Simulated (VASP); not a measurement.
# Ga2Sb6N (a cell with a defect) in VASP: single point with LDA

Aim: the single point of Ga2Sb6N (a cell with a defect) with LDA.

Everything below comes from runs of VASP 6.6.1. Logs are shortened: lines on timing, memory, paths and dates and some standing lists are left out, and cuts for length are marked.

**1. The cell of the first run**

The cell holds a defect, 9 atoms: a = 10.552 Å, b = 5.276 Å, c = 5.276 Å, α = 60.00°, β = 60.00°, γ = 60.00°.

**2. Single point, LDA**

INCAR

```
SYSTEM = Ga2Sb6N
  PREC = Accurate
  ENCUT = 520
  EDIFF = 1E-6
  ISMEAR = 0
  SIGMA = 0.1
  LREAL = .FALSE.
  LASPH = .TRUE.
  NELM = 120
  ALGO = Normal
  ISIF = 2
  LWAVE = .FALSE.
  LCHARG = .FALSE.
  GGA = CA
  NBANDS = 40
  GGA_COMPAT = .FALSE.
```

KPOINTS

```
Automatic mesh
0
G
  2 2 2
  0 0 0
```

POSCAR

```
Ga2Sb6N
1.0
    0.0000000000      7.4612000000      7.4612000000
    3.7306000000      0.0000000000      3.7306000000
    3.7306000000      3.7306000000      0.0000000000
Ga Sb N
2 6 1
Direct
    0.0000000000      0.0000000000      0.0000000000
    0.5000000000      0.0000000000      0.0000000000
    0.1250000000      0.2500000000      0.2500000000
    0.3750000000      0.7500000000      0.7500000000
    0.2500000000      0.5000000000      0.5000000000
    0.6250000000      0.2500000000      0.2500000000
    0.8750000000      0.7500000000      0.7500000000
    0.7500000000      0.5000000000      0.5000000000
    0.0297728247      0.3452602798      0.6542893904
```

Potentials or basis: VASP PAW LDA potentials, release 64 (Ga_d, Sb, N).

Started as:

```
$ cat potpaw_LDA.64/Ga_d/POTCAR potpaw_LDA.64/Sb/POTCAR potpaw_LDA.64/N/POTCAR > POTCAR
$ mpirun -np 1 vasp_std > vasp.out
```

OUTCAR:

```text
SYSTEM = Ga2Sb6N
   PREC = Accurate
   ENCUT = 520
   EDIFF = 1E-6
   ISMEAR = 0
   LREAL = .FALSE.
   LASPH = .TRUE.
   NELM = 120
   ISIF = 2
   GGA = CA

 ion  position               nearest neighbor table
   1  0.000  0.000  0.000-   9 1.85   7 3.23   3 3.23   4 3.23   6 3.23   7 3.23   7 3.23   3 3.23
                             3 3.23
   2  0.500  0.000  0.000-   4 3.23   4 3.23   3 3.23   4 3.23   6 3.23   7 3.23   6 3.23   6 3.23

   3  0.125  0.250  0.250-   9 2.06   1 3.23   1 3.23   2 3.23   5 3.23   8 3.23   1 3.23   5 3.23
                             5 3.23   7 3.73   7 3.73   4 3.73   4 3.73   7 3.73   4 3.73
   4  0.375  0.750  0.750-   5 3.23   5 3.23   1 3.23   2 3.23   5 3.23   8 3.23   2 3.23   2 3.23
                             3 3.73   6 3.73   3 3.73   3 3.73   6 3.73   6 3.73
   5  0.250  0.500  0.500-   9 2.46   3 3.23   3 3.23   4 3.23   6 3.23   7 3.23   3 3.23   4 3.23
                             4 3.23
   6  0.625  0.250  0.250-   2 3.23   2 3.23   1 3.23   2 3.23   5 3.23   8 3.23   8 3.23   8 3.23
                             7 3.73   4 3.73   4 3.73   7 3.73   4 3.73   7 3.73
   7  0.875  0.750  0.750-   9 2.06   8 3.23   1 3.23   2 3.23   5 3.23   8 3.23   8 3.23   1 3.23
                             1 3.23   3 3.73   6 3.73   6 3.73   3 3.73   6 3.73   3 3.73
   8  0.750  0.500  0.500-   6 3.23   6 3.23   3 3.23   4 3.23   6 3.23   7 3.23   7 3.23   7 3.23

   9  0.030  0.345  0.654-   1 1.85   3 2.06   7 2.06   5 2.46

  LATTYP: Found a trigonal (rhomboedric) cell.
 ALAT       =     9.1380664344
 COS(alpha) =     0.8333333333

  Lattice vectors:

 A1 = (   3.7306000000,  -3.7306000000,  -7.4612000000)
 A2 = (   7.4612000000,  -3.7306000000,  -3.7306000000)
 A3 = (   3.7306000000,  -7.4612000000,  -3.7306000000)

Analysis of symmetry for initial positions (statically):
=====================================================================
 Subroutine PRICEL returns:
 Original cell was already a primitive cell.

 Routine SETGRP: Setting up the symmetry group for a
 trigonal (rhombohedral) supercell.

 Subroutine GETGRP returns: Found  1 space group operations
 (whereof  1 operations were pure point group operations)
 out of a pool of 12 trial point group operations.

The static configuration has the point symmetry C_1 .

Analysis of symmetry for dynamics (positions and initial velocities):
=====================================================================
 Subroutine PRICEL returns:
 Original cell was already a primitive cell.

 Routine SETGRP: Setting up the symmetry group for a
 trigonal (rhombohedral) supercell.

 Subroutine GETGRP returns: Found  1 space group operations
 (whereof  1 operations were pure point group operations)
 out of a pool of 12 trial point group operations.

The dynamic configuration has the point symmetry C_1 .

 Subroutine INISYM returns: Found  1 space group operations
 (whereof  1 operations are pure point group operations),
 and found     1 'primitive' translations

----------------------------------------------------------------------------------------

                                     Primitive cell

  volume of cell :     207.6807

  direct lattice vectors                    reciprocal lattice vectors
     0.000000000  7.461200000  7.461200000    -0.067013349  0.067013349  0.067013349
     3.730600000  0.000000000  3.730600000     0.134026698 -0.134026698  0.134026698
     3.730600000  3.730600000  0.000000000     0.134026698  0.134026698 -0.134026698

  length of vectors
    10.551730232  5.275865116  5.275865116     0.116070525  0.232141051  0.232141051

  position of ions in fractional coordinates (direct lattice)
     0.000000000  0.000000000  0.000000000
     0.500000000  0.000000000  0.000000000
     0.125000000  0.250000000  0.250000000
     0.375000000  0.750000000  0.750000000
     0.250000000  0.500000000  0.500000000
     0.625000000  0.250000000  0.250000000
     0.875000000  0.750000000  0.750000000
     0.750000000  0.500000000  0.500000000
     0.029772825  0.345260280  0.654289390

  ion indices of the primitive-cell ions
   primitive index   ion index
                 1           1
                 2           2
                 3           3
                 4           4
                 5           5
                 6           6
                 7           7
                 8           8
                 9           9

----------------------------------------------------------------------------------------

 KPOINTS: Automatic mesh

Automatic generation of k-mesh.
 Grid dimensions read from file:
 generate k-points for:    2    2    2

 Generating k-lattice:

  Cartesian coordinates                     Fractional coordinates (reciprocal lattice)
    -0.033506675  0.033506675  0.033506675     0.500000000  0.000000000  0.000000000
     0.067013349 -0.067013349  0.067013349     0.000000000  0.500000000  0.000000000
     0.067013349  0.067013349 -0.067013349     0.000000000  0.000000000  0.500000000

  Length of vectors
     0.058035263  0.116070525  0.116070525

  Shift w.r.t. Gamma in fractional coordinates (k-lattice)
     0.000000000  0.000000000  0.000000000

 Subroutine IBZKPT returns following result:
 ===========================================

 Found      8 irreducible k-points:

 Following reciprocal coordinates:
            Coordinates               Weight
  0.000000  0.000000  0.000000      1.000000
  0.500000  0.000000  0.000000      1.000000
  0.000000  0.500000  0.000000      1.000000
  0.000000  0.000000  0.500000      1.000000
  0.000000  0.500000  0.500000      1.000000
  0.500000  0.500000  0.000000      1.000000
  0.500000  0.000000  0.500000      1.000000
  0.500000  0.500000  0.500000      1.000000
   k-points           NKPTS =      8   k-points in BZ     NKDIM =      8   number of bands    NBANDS=     40
   number of dos      NEDOS =    301   number of ions     NIONS =      9
   total plane-waves  NPLWV = 128000
   dimension x,y,z NGX =    80 NGY =   40 NGZ =   40
   dimension x,y,z NGXF=   160 NGYF=   80 NGZF=   80
   ions per type =               2   6   1
   NGX,Y,Z   is equivalent  to a cutoff of  12.60, 12.60, 12.60 a.u.
   NGXF,Y,Z  is equivalent  to a cutoff of  25.21, 25.21, 25.21 a.u.
 SYSTEM =  Ga2Sb6N
   PREC   = accura    normal or accurate (medium, high low for compatibility)
   ISTART =      0    job   : 0-new  1-cont  2-samecut
   ICHARG =      2    charge: 1-file 2-atom 10-const
   ISPIN  =      1    spin polarized calculation?
   LNONCOLLINEAR =      F non collinear calculations
   LSORBIT =      F    spin-orbit coupling
   LASPH  =      T    aspherical Exc in radial PAW
   ENCUT  =  520.0 eV  38.22 Ry    6.18 a.u.  19.62  9.81  9.81*2*pi/ulx,y,z
   NELM   =    120;   NELMIN=  2; NELMDL= -5     # of ELM steps
   EDIFF  = 0.1E-05   stopping-criterion for ELM
   LREAL  =      F    real-space projection
   EDIFFG = 0.1E-04   stopping-criterion for IOM
   NSW    =      0    number of steps for IOM
   IBRION =     -1    ionic relax: 0-MD 1-quasi-New 2-CG
   NFREE  =      0    steps in history (QN), initial steepest desc. (CG)
   ISIF   =      2    stress and relaxation
   ISYM   =      2    0-nonsym 1-usesym 2-fastsym
   POTIM  = 0.5000    time-step for ionic-motion
   TEBEG  =    0.0;   TEEND  =   0.0 temperature during run
   PSTRESS=    0.0 pullay stress
   NELECT =      61.0000    total number of electrons
   NUPDOWN=      -1.0000    fix difference up-down
   EMIN   =  10.00;   EMAX   =-10.00  energy-range for DOS
   EFERMI =   0.00;   METHOD = LEGACY
   ISMEAR =     0;   SIGMA  =   0.10  broadening in eV -4-tet -1-fermi 0-gaus
   EFERMI_NEDOS =   21; number of points for ismear=-14 and -15
   IALGO  =     38    algorithm
   IMIX   =      4    mixing-type and parameters
     AMIX     =   0.40;   BMIX     =  1.00
     AMIX_MAG =   1.60;   BMIX_MAG =  1.00
  volume/ion in A,a.u.               =      23.08       155.72
  Fermi-wavevector in a.u.,A,eV,Ry     =   1.088227  2.056451 16.112531  1.184238
  Thomas-Fermi vector in A             =   2.224404
   LORBIT       =      0    0 simple, 1 ext, 2 COOP (PROOUT), +10 PAW based schemes
   GGA     = CA    functional components
   LHFCALC =     F    Hartree Fock is set to
   AEXX    =    0.0000 exact exchange contribution
   IVDW    =     0    specifies the selected vdW correction
   LEPSILON=     F    determine dielectric tensor
   LRPA    =     F    only Hartree local field effects (RPA)
 non-spin polarized calculation
 Gauss-broadening in eV      SIGMA  =   0.10
  energy-cutoff  :      520.00
  volume of cell :      207.68
 maximum number of plane-waves:      5596
 NGX is ok and might be reduce to    80

 number of electron      61.0000028 magnetization

 Free energy of the ion-electron system (eV)
  ---------------------------------------------------
  ext. energy  EPLUGINS =         0.00000000
  ---------------------------------------------------
  free energy    TOTEN  =       -42.36409561 eV

  energy without entropy =      -42.33957678  energy(sigma->0) =      -42.35183620

 E-fermi :   7.8271     XC(G=0): -10.5618

 val. band max:        7.7042952059   @ k =   0.0000   0.0000   0.0000
 cond. band min:       7.8543938953   @ k =   0.5000   0.0000   0.0000
 fundamental gap:      0.1500986894
 Fermi energy:         7.8271339014

 k-point     1 :       0.0000    0.0000    0.0000
  band No.  band energies     occupation
      1      -8.9086      2.00000
      2      -7.1511      2.00000
      3      -7.1397      2.00000
      4      -7.1193      2.00000
      5      -7.1158      2.00000
      6      -7.1030      2.00000
[... 32 lines left out ...]
     39      10.7660      0.00000
     40      11.0389      0.00000

 k-point     2 :       0.5000    0.0000    0.0000
  band No.  band energies     occupation
      1      -8.9063      2.00000
      2      -7.1508      2.00000
      3      -7.1396      2.00000
      4      -7.1193      2.00000
      5      -7.1156      2.00000
      6      -7.1031      2.00000
[... 251 lines left out ...]
  band No.  band energies     occupation
      1      -8.8016      2.00000
      2      -7.1488      2.00000
      3      -7.1421      2.00000
      4      -7.1194      2.00000
      5      -7.1148      2.00000
      6      -7.1056      2.00000
[... 32 lines left out ...]
     39      11.0265      0.00000
     40      11.4064      0.00000

------------------------ aborting loop because EDIFF is reached ----------------------------------------

  FORCE on cell =-STRESS in cart. coord.  units (eV):
  Direction    XX          YY          ZZ          XY          YZ          ZX
  --------------------------------------------------------------------------------------
  -------------------------------------------------------------------------------------
  Total       -2.9516861     -0.9205725     -3.1973067     -4.1340259      2.8300868     -3.9562426
  in kB      -22.7711361     -7.1018670    -24.6660061    -31.8924384     21.8330440    -30.5209077
  external PRESSURE =     -18.1796697 kB  Pullay stress =       0.0000000 kB

 VOLUME and BASIS-vectors are now :
 -----------------------------------------------------------------------------
  energy-cutoff  :      520.00
  volume of cell :      207.68
      direct lattice vectors                 reciprocal lattice vectors
     0.000000000  7.461200000  7.461200000    -0.067013349  0.067013349  0.067013349
     3.730600000  0.000000000  3.730600000     0.134026698 -0.134026698  0.134026698
     3.730600000  3.730600000  0.000000000     0.134026698  0.134026698 -0.134026698

 POSITION                                       TOTAL-FORCE (eV/Angst)
 -----------------------------------------------------------------------------------
      0.00000      0.00000      0.00000        -0.083322      1.146633     -1.377766
      0.00000      3.73060      3.73060         0.124042      0.042330     -0.052328
      1.86530      1.86530      1.86530        -0.802824     -0.813530      0.049439
      5.59590      5.59590      5.59590        -0.000374      0.144625      0.176407
      3.73060      3.73060      3.73060         0.104537     -0.059212      0.023597
      1.86530      5.59590      5.59590        -0.024349     -0.180092     -0.090351
      5.59590      9.32650      9.32650         0.652549     -0.371029      0.481303
      3.73060      7.46120      7.46120         0.032686     -0.532037      0.123252
      3.72892      2.66303      1.51017        -0.002944      0.622311      0.666447
 -----------------------------------------------------------------------------------
    total drift:                                0.000134     -0.000363      0.000258

  FREE ENERGIE OF THE ION-ELECTRON SYSTEM (eV)
  ---------------------------------------------------
  free  energy   TOTEN  =       -42.3640956140 eV

  energy  without entropy=      -42.3395767813  energy(sigma->0) =      -42.35183620
```

Run time: 1.9 min. Hardware: 1 thread of Intel Xeon (Emerald Rapids), shared host; peak memory 0.29 GiB.

What came out:

* Free energy: -42.3641 eV
* Pressure: -1.8 GPa
* Largest force: 1.794 eV/Å
* Band gap on the k mesh: zero (an odd number of electrons rules out a gap without spin polarisation)

Forces on the atoms (eV/Å):
```
Ga  -0.083  1.147 -1.378
Ga   0.124  0.042 -0.052
Sb  -0.803 -0.814  0.049
Sb   0.000  0.145  0.176
Sb   0.105 -0.059  0.024
Sb  -0.024 -0.180 -0.090
Sb   0.653 -0.371  0.481
Sb   0.033 -0.532  0.123
N   -0.003  0.622  0.666
```

Levels at points of the mesh, in eV from the Fermi level:
```csv
k point,band 26,band 27,band 28,band 29,band 30,band 31,band 32,band 33,band 34,band 35
"(0.00, 0.00, 0.00)",-2.77,-2.67,-2.66,-1.92,-1.75,-1.13,-1.10,-0.63,-0.12,0.43
"(0.50, 0.00, 0.00)",-3.04,-2.37,-2.29,-1.74,-1.64,-1.20,-0.89,0.03,0.08,0.60
"(0.00, 0.50, 0.00)",-2.20,-1.56,-0.77,-0.34,0.31,0.59,0.80,1.28,1.43,1.69
"(0.00, 0.00, 0.50)",-2.22,-1.20,-0.75,-0.40,0.19,0.45,0.75,1.09,1.25,1.67
"(0.00, 0.50, 0.50)",-1.99,-1.82,-1.23,-0.29,0.15,0.34,0.73,1.04,1.40,1.69
"(0.50, 0.50, 0.00)",-2.29,-1.71,-0.96,-0.49,-0.31,0.20,0.68,0.77,1.02,1.77
"(0.50, 0.00, 0.50)",-2.18,-2.02,-0.95,-0.51,-0.33,0.05,0.36,0.90,1.19,1.76
"(0.50, 0.50, 0.50)",-2.39,-1.59,-1.17,-0.51,-0.31,0.04,0.38,1.25,1.45,1.58
```

Caveat: the k points lie up to 0.70 Å⁻¹ apart, too coarse for converged energies and pressures of a metal; spin-orbit coupling is left out, which moves the levels of the heavy elements; an odd number of electrons without spin polarisation forces a metal; a magnetic or distorted state may lie lower.

The gap in the log of VASP goes by the Fermi energy; the results here count the filled bands.